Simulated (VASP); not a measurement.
A run of VASP 6.6.1 is set up as follows.

INCAR

```
SYSTEM = BN
PREC = Accurate
ENCUT = 600
EDIFF = 1E-6
ISMEAR = 0
SIGMA = 0.02
LREAL = .FALSE.
LASPH = .TRUE.
NELM = 120
ALGO = Normal
ISIF = 2
LWAVE = .FALSE.
LCHARG = .FALSE.
GGA = PS
NBANDS = 16
GGA_COMPAT = .FALSE.
```

Contents of KPOINTS:

```
Automatic mesh
0
G
  12 12 8
  0 0 0
```

The input POSCAR:

```
BN
1.0
    2.5405663116      0.0000000000      0.0000000000
   -1.2702831558      2.2001949659      0.0000000000
    0.0000000000      0.0000000000      4.2026536399
B N
2 2
Direct
    0.3333333333      0.6666666667     -0.0002365679
    0.6666666667      0.3333333333      0.4997634321
    0.3333333333      0.6666666667      0.3742365679
    0.6666666667      0.3333333333      0.8742365679
```

Potentials or basis: VASP PAW PBE potentials, release 64 (B, N).

Launch:

```bash
$ cat potpaw_PBE.64/B/POTCAR potpaw_PBE.64/N/POTCAR > POTCAR
$ mpirun -np 1 vasp_std > vasp.out
```

(1) What does it give for the band gap on the k mesh?

(2) What does it give for the largest force?

(3) Estimate the pressure.

Results:

(1) 4.95 eV (least direct gap 8.23 eV).

(2) 0.004 eV/Å.

(3) 0.5 GPa.

Caveat: the PAW data sets were made with another functional, which shifts forces and pressure a little.

Run time: the PBEsol single point behind this (4 atoms in its input) took 26 s (wall time) on one MPI rank of Intel Xeon 8481C. The host was shared with other jobs, which can slow a run.
